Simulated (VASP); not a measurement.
Input of a VASP 6.6.1 run:

Contents of INCAR:

```
SYSTEM = GaSb
ALGO     = Normal         ! electronic algorithm
EDIFF    = 1E-6           ! SCF threshold, eV
ENCUT    = 520            ! plane-wave cutoff, eV
GGA      = PE             ! functional
ISIF     = 2              ! what is computed and relaxed
ISMEAR   = 0              ! smearing method
LASPH    = .TRUE.         ! aspherical terms in the spheres
LCHARG   = .FALSE.        ! write CHGCAR
LREAL    = .FALSE.        ! projectors in reciprocal space
LWAVE    = .FALSE.        ! write WAVECAR
NBANDS   = 16             ! bands
NELM     = 60             ! most SCF steps
PREC     = Accurate       ! precision mode
SIGMA    = 0.15           ! smearing width, eV
```

File KPOINTS:

```
k-points
0
G
  14 14 14
  0 0 0
```

Contents of POSCAR:

```
GaSb
1.0
    0.0000000000      3.2119500000      2.9060500000
    3.2119500000      0.0000000000      2.9060500000
    3.2119500000      3.2119500000      0.0000000000
Ga Sb
1 1
Direct
    0.0000000000      0.0000000000      0.0000000000
    0.7500000000      0.7500000000      0.7500000000
```

Potentials or basis: VASP PAW PBE potentials, release 64 (Ga_d, Sb).

Launch:

```bash
$ cat potpaw_PBE.64/Ga_d/POTCAR potpaw_PBE.64/Sb/POTCAR > POTCAR
$ mpirun -np 1 vasp_std > vasp.out
```

(1) Estimate the band gap on the k mesh.

(2) Predict the pressure.

Answers

(1) 0.14 eV (least direct gap 0.48 eV).

(2) 0.0 GPa.

Caveat: the cell differs from its parent crystal (strain +0.050 along x and y, -0.050 along z); semilocal functionals underestimate gaps, and a narrow one can read as zero; spin-orbit coupling is left out, which moves the levels of the heavy elements.

Run time: the PBE single point behind this (2 atoms in its input) took 1.7 min on one MPI rank of Intel Xeon 6975P-C (Granite Rapids). The host was shared with other jobs.
